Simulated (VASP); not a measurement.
# ZrN (Fm-3m) in VASP: a series of runs, part 2 of 2

VASP 6.6.1. The steps go on from the part before.

**4. Single point, PBE**

This run uses another cell than the first one, of 13.14 Å³/atom.

Input file INCAR:

```
PREC = Accurate ; ENCUT = 600
EDIFF = 1E-6 ; ISMEAR = 0
SIGMA = 0.1 ; LREAL = False
LASPH = True ; NELM = 120
ALGO = Normal ; ISIF = 2
LWAVE = False ; LCHARG = False
GGA = PE ; NBANDS = 16
GGA_COMPAT = False
```

Input file KPOINTS:

```
regular mesh
0
Gamma
  11 11 11
```

Input file POSCAR:

```
ZrN
1.0
    0.0000000000      2.3597668064      2.3597668064
    2.3597668064      0.0000000000      2.3597668064
    2.3597668064      2.3597668064      0.0000000000
Zr N
1 1
Direct
    0.5000000000      0.5000000000      0.5000000000
    0.0000000000      0.0000000000      0.0000000000
```

Potentials or basis: VASP PAW PBE potentials, release 64 (Zr_sv, N).

Launch:

```
$ cat potpaw_PBE.64/Zr_sv/POTCAR potpaw_PBE.64/N/POTCAR > POTCAR
$ mpirun -np 1 vasp_std > vasp.out
```

OUTCAR:

```text
PREC = Accurate
   ENCUT = 600
   EDIFF = 1E-6
   ISMEAR = 0
   LREAL = False
   LASPH = True
   NELM = 120
   ISIF = 2
   GGA = PE

 ion  position               nearest neighbor table
   1  0.500  0.500  0.500-   2 2.36   2 2.36   2 2.36   2 2.36   2 2.36   2 2.36
   2  0.000  0.000  0.000-   1 2.36   1 2.36   1 2.36   1 2.36   1 2.36   1 2.36

  LATTYP: Found a face centered cubic cell.
 ALAT       =     4.7195336128

  Lattice vectors:

 A1 = (   0.0000000000,   2.3597668064,   2.3597668064)
[... 642 lines left out ...]
------------------------ aborting loop because EDIFF is reached ----------------------------------------

  FORCE on cell =-STRESS in cart. coord.  units (eV):
  Direction    XX          YY          ZZ          XY          YZ          ZX
  --------------------------------------------------------------------------------------
  -------------------------------------------------------------------------------------
  Total       -2.7404255     -2.7404255     -2.7404255      0.0000000      0.0000000      0.0000000
  in kB     -167.0672519   -167.0672519   -167.0672519      0.0000000      0.0000000      0.0000000
  external PRESSURE =    -167.0672519 kB  Pullay stress =       0.0000000 kB

 VOLUME and BASIS-vectors are now :
 -----------------------------------------------------------------------------
  energy-cutoff  :      600.00
  volume of cell :       26.28
      direct lattice vectors                 reciprocal lattice vectors
     0.000000000  2.359766806  2.359766806    -0.211885343  0.211885343  0.211885343
     2.359766806  0.000000000  2.359766806     0.211885343 -0.211885343  0.211885343
     2.359766806  2.359766806  0.000000000     0.211885343  0.211885343 -0.211885343

 POSITION                                       TOTAL-FORCE (eV/Angst)
 -----------------------------------------------------------------------------------
      2.35977      2.35977      2.35977        -0.000000     -0.000000     -0.000000
      0.00000      0.00000      0.00000         0.000000      0.000000      0.000000
 -----------------------------------------------------------------------------------
    total drift:                                0.000000      0.000000      0.000000

  FREE ENERGIE OF THE ION-ELECTRON SYSTEM (eV)
  ---------------------------------------------------
  free  energy   TOTEN  =       -20.2586885529 eV

  energy  without entropy=      -20.2538433682  energy(sigma->0) =      -20.25626596
```

OSZICAR:

```text
N       E                     dE             d eps       ncg     rms          rms(c)
DAV:   1     0.119756563134E+03    0.11976E+03   -0.93959E+03  1792   0.115E+03
DAV:   2    -0.168853835641E+02   -0.13664E+03   -0.12825E+03  2256   0.316E+02
DAV:   3    -0.237325638891E+02   -0.68472E+01   -0.67993E+01  3152   0.617E+01
DAV:   4    -0.237856938436E+02   -0.53130E-01   -0.53113E-01  2040   0.472E+00
DAV:   5    -0.237863707046E+02   -0.67686E-03   -0.67683E-03  2456   0.396E-01    0.183E+01
DAV:   6    -0.204960963825E+02    0.32903E+01   -0.76617E+00  2096   0.254E+01    0.709E+00
DAV:   7    -0.202973009585E+02    0.19880E+00   -0.59272E-01  2144   0.699E+00    0.544E+00
DAV:   8    -0.202727435296E+02    0.24557E-01   -0.27498E-01  2056   0.467E+00    0.287E+00
DAV:   9    -0.202593623910E+02    0.13381E-01   -0.54623E-02  1896   0.218E+00    0.965E-01
DAV:  10    -0.202587373001E+02    0.62509E-03   -0.35453E-03  2376   0.625E-01    0.150E-01
DAV:  11    -0.202586946700E+02    0.42630E-04   -0.12982E-04  2168   0.101E-01    0.730E-02
DAV:  12    -0.202586894422E+02    0.52278E-05   -0.13649E-05  2128   0.304E-02    0.692E-03
DAV:  13    -0.202586885529E+02    0.88924E-06   -0.44973E-07  1352   0.743E-03
   1 F= -.20258689E+02 E0= -.20256266E+02  d E =-.484518E-02
```

Wall time 24 s (1 thread of Intel Xeon Platinum 8259CL at 2.50GHz (Skylake/Cascade Lake), shared host); peak memory 0.17 GiB.

Results:

- Free energy: -20.2587 eV
- Pressure: -16.7 GPa
- Band gap on the k mesh: zero (an odd number of electrons rules out a gap without spin polarisation)

Levels at points of the mesh, in eV from the Fermi level:
```
           k point  band 6  band 7  band 8  band 9  band 10  band 11  band 12  band 13
(0.00, 0.00, 0.00)   -2.48   -2.48   -2.48   -0.32    -0.32    -0.32     1.44     1.44
```

Caveat: the cell stands under tension; an odd number of electrons without spin polarisation forces a metal; a magnetic or distorted state may lie lower.

**5. Single point, PBE**

This run uses another cell than the first one, of 13.63 Å³/atom.

Input file INCAR:

```
  PREC = Accurate
  ENCUT = 600
  EDIFF = 1E-6
  ISMEAR = 0
  SIGMA = 0.1
  LREAL = False
  LASPH = True
  NELM = 120
  ALGO = Normal
  ISIF = 2
  LWAVE = False
  LCHARG = False
  GGA = PE
  NBANDS = 16
  GGA_COMPAT = False
```

KPOINTS is that of step 4.

Input file POSCAR:

```
ZrN
1.0
    0.0000000000      2.3885472869      2.3885472869
    2.3885472869      0.0000000000      2.3885472869
    2.3885472869      2.3885472869      0.0000000000
Zr N
1 1
Direct
    0.5000000000      0.5000000000      0.5000000000
    0.0000000000      0.0000000000      0.0000000000
```

Potentials or basis: VASP PAW PBE potentials, release 64 (Zr_sv, N).

Launch:

```
$ cat potpaw_PBE.64/Zr_sv/POTCAR potpaw_PBE.64/N/POTCAR > POTCAR
$ mpirun -np 1 vasp_std > vasp.out
```

OUTCAR:

```text
PREC = Accurate
   ENCUT = 600
   EDIFF = 1E-6
   ISMEAR = 0
   LREAL = False
   LASPH = True
   NELM = 120
   ISIF = 2
   GGA = PE

 ion  position               nearest neighbor table
   1  0.500  0.500  0.500-   2 2.39   2 2.39   2 2.39   2 2.39   2 2.39   2 2.39
   2  0.000  0.000  0.000-   1 2.39   1 2.39   1 2.39   1 2.39   1 2.39   1 2.39

  LATTYP: Found a face centered cubic cell.
 ALAT       =     4.7770945738

  Lattice vectors:

 A1 = (   0.0000000000,   2.3885472869,   2.3885472869)
 A2 = (   2.3885472869,   0.0000000000,   2.3885472869)
 A3 = (   2.3885472869,   2.3885472869,   0.0000000000)

Analysis of symmetry for initial positions (statically):
=====================================================================
 Subroutine PRICEL returns:
 Original cell was already a primitive cell.

 Routine SETGRP: Setting up the symmetry group for a
 face centered cubic supercell.

 Subroutine GETGRP returns: Found 48 space group operations
 (whereof 48 operations were pure point group operations)
 out of a pool of 48 trial point group operations.

The static configuration has the point symmetry O_h .

Analysis of symmetry for dynamics (positions and initial velocities):
=====================================================================
 Subroutine PRICEL returns:
 Original cell was already a primitive cell.

 Routine SETGRP: Setting up the symmetry group for a
 face centered cubic supercell.

 Subroutine GETGRP returns: Found 48 space group operations
 (whereof 48 operations were pure point group operations)
 out of a pool of 48 trial point group operations.

The dynamic configuration has the point symmetry O_h .

 Subroutine INISYM returns: Found 48 space group operations
 (whereof 48 operations are pure point group operations),
 and found     1 'primitive' translations

----------------------------------------------------------------------------------------

                                     Primitive cell

  volume of cell :      27.2541
[... 109 lines left out ...]
     AMIX_MAG =   1.60;   BMIX_MAG =  1.00
  volume/ion in A,a.u.               =      13.63        91.96
  Fermi-wavevector in a.u.,A,eV,Ry     =   1.398773  2.643298 26.620702  1.956566
  Thomas-Fermi vector in A             =   2.521898
   LORBIT       =      0    0 simple, 1 ext, 2 COOP (PROOUT), +10 PAW based schemes
   GGA     = PE    functional components
   LHFCALC =     F    Hartree Fock is set to
   AEXX    =    0.0000 exact exchange contribution
   IVDW    =     0    specifies the selected vdW correction
   LEPSILON=     F    determine dielectric tensor
   LRPA    =     F    only Hartree local field effects (RPA)
 non-spin polarized calculation
 Gauss-broadening in eV      SIGMA  =   0.10
  energy-cutoff  :      600.00
  volume of cell :       27.25
 maximum number of plane-waves:       941
   NGX = 13   NGY = 13   NGZ = 13

 number of electron      17.0000000 magnetization

 Free energy of the ion-electron system (eV)
  ---------------------------------------------------
  ext. energy  EPLUGINS =         0.00000000
  ---------------------------------------------------
  free energy    TOTEN  =       -20.14026070 eV

  energy without entropy =      -20.13525992  energy(sigma->0) =      -20.13776031

 E-fermi :  10.3847     XC(G=0): -11.8705

 val. band max:       10.3510908682   @ k =  -0.0909   0.0909   0.0000
 cond. band min:      10.3975797806   @ k =  -0.0909   0.0909   0.0000
 fundamental gap:      0.0464889124
 Fermi energy:        10.3846980325

 k-point     1 :       0.0000    0.0000    0.0000
  band No.  band energies     occupation
      1     -39.5018      2.00000
      2     -17.2183      2.00000
      3     -17.2183      2.00000
      4     -17.2183      2.00000
      5      -5.2810      2.00000
      6       7.9640      2.00000
[... 433 lines left out ...]
      3     -17.3667      2.00000
      4     -17.2450      2.00000
      5      -4.3237      2.00000
      6       4.8172      2.00000
[... 8 lines left out ...]
     15      22.1562      0.00000
     16      23.0143      0.00000

 [... further k-points ...]

------------------------ aborting loop because EDIFF is reached ----------------------------------------

  FORCE on cell =-STRESS in cart. coord.  units (eV):
  Direction    XX          YY          ZZ          XY          YZ          ZX
  --------------------------------------------------------------------------------------
  -------------------------------------------------------------------------------------
  Total       -3.8250983     -3.8250983     -3.8250983     -0.0000000      0.0000000     -0.0000000
  in kB     -224.8648921   -224.8648921   -224.8648921     -0.0000000      0.0000000     -0.0000000
  external PRESSURE =    -224.8648921 kB  Pullay stress =       0.0000000 kB

 VOLUME and BASIS-vectors are now :
 -----------------------------------------------------------------------------
  energy-cutoff  :      600.00
  volume of cell :       27.25
      direct lattice vectors                 reciprocal lattice vectors
     0.000000000  2.388547287  2.388547287    -0.209332259  0.209332259  0.209332259
     2.388547287  0.000000000  2.388547287     0.209332259 -0.209332259  0.209332259
     2.388547287  2.388547287  0.000000000     0.209332259  0.209332259 -0.209332259

 POSITION                                       TOTAL-FORCE (eV/Angst)
 -----------------------------------------------------------------------------------
      2.38855      2.38855      2.38855        -0.000000      0.000000     -0.000000
      0.00000      0.00000      0.00000         0.000000      0.000000      0.000000
 -----------------------------------------------------------------------------------
    total drift:                                0.000000      0.000000      0.000000

  FREE ENERGIE OF THE ION-ELECTRON SYSTEM (eV)
  ---------------------------------------------------
  free  energy   TOTEN  =       -20.1402607032 eV

  energy  without entropy=      -20.1352599215  energy(sigma->0) =      -20.13776031
```

OSZICAR:

```text
N       E                     dE             d eps       ncg     rms          rms(c)
DAV:   1     0.118054444484E+03    0.11805E+03   -0.93054E+03  1792   0.115E+03
DAV:   2    -0.169454837784E+02   -0.13500E+03   -0.12664E+03  2304   0.311E+02
DAV:   3    -0.236474834769E+02   -0.67020E+01   -0.66562E+01  3040   0.615E+01
DAV:   4    -0.237002175338E+02   -0.52734E-01   -0.52723E-01  2024   0.473E+00
DAV:   5    -0.237008597277E+02   -0.64219E-03   -0.64219E-03  2464   0.394E-01    0.172E+01
DAV:   6    -0.204176498266E+02    0.32832E+01   -0.78810E+00  2080   0.252E+01    0.674E+00
DAV:   7    -0.201835100703E+02    0.23414E+00   -0.62410E-01  2152   0.713E+00    0.498E+00
DAV:   8    -0.201546219417E+02    0.28888E-01   -0.29812E-01  1992   0.482E+00    0.261E+00
DAV:   9    -0.201412621662E+02    0.13360E-01   -0.58342E-02  1944   0.226E+00    0.925E-01
DAV:  10    -0.201403445154E+02    0.91765E-03   -0.44881E-03  2296   0.697E-01    0.154E-01
DAV:  11    -0.201402685381E+02    0.75977E-04   -0.20446E-04  2176   0.129E-01    0.758E-02
DAV:  12    -0.201402617653E+02    0.67728E-05   -0.18882E-05  2096   0.363E-02    0.695E-03
DAV:  13    -0.201402607230E+02    0.10423E-05   -0.58844E-07  1448   0.833E-03    0.400E-03
DAV:  14    -0.201402607032E+02    0.19811E-07   -0.61600E-08  1136   0.247E-03
   1 F= -.20140261E+02 E0= -.20137760E+02  d E =-.500078E-02
```

It took 28 s on 1 thread of Intel Xeon Platinum 8259CL at 2.50GHz (Skylake/Cascade Lake), shared host; peak memory 0.17 GiB.

Results:

```yaml
Free_energy: -20.1403 eV
Pressure: -22.5 GPa
Band_gap_on_the_k_mesh: zero (an odd number of electrons rules out a gap without spin polarisation)
```

Caveat: the cell stands under tension; an odd number of electrons without spin polarisation forces a metal; a magnetic or distorted state may lie lower.

**6. Overview**

```tsv
cell	gap on the mesh (eV)	pressure (GPa)
a = 3.253 Å, angles 60.0°, 2 atoms	none	-0.7
a = 3.295 Å, angles 60.0°, 2 atoms	none	-9.5
a = 3.337 Å, angles 60.0°, 2 atoms	none	-16.7
a = 3.378 Å, angles 60.0°, 2 atoms	none	-22.5
```

Alike in all rows: task single point; level PBE; potentials or basis VASP PAW PBE potentials, release 64 (Zr_sv, N); no spin polarisation; k mesh 11 × 11 × 11; cutoff (eV) 600; smearing gaussian 0.1 eV.

Caveats: an odd number of electrons without spin polarisation forces a metal; a magnetic or distorted state may lie lower; the cell stands under tension (at least some runs).

Absolute energies hang on the potentials; compare differences alone.

The gap in the log of VASP goes by the Fermi energy; the results here count the filled bands.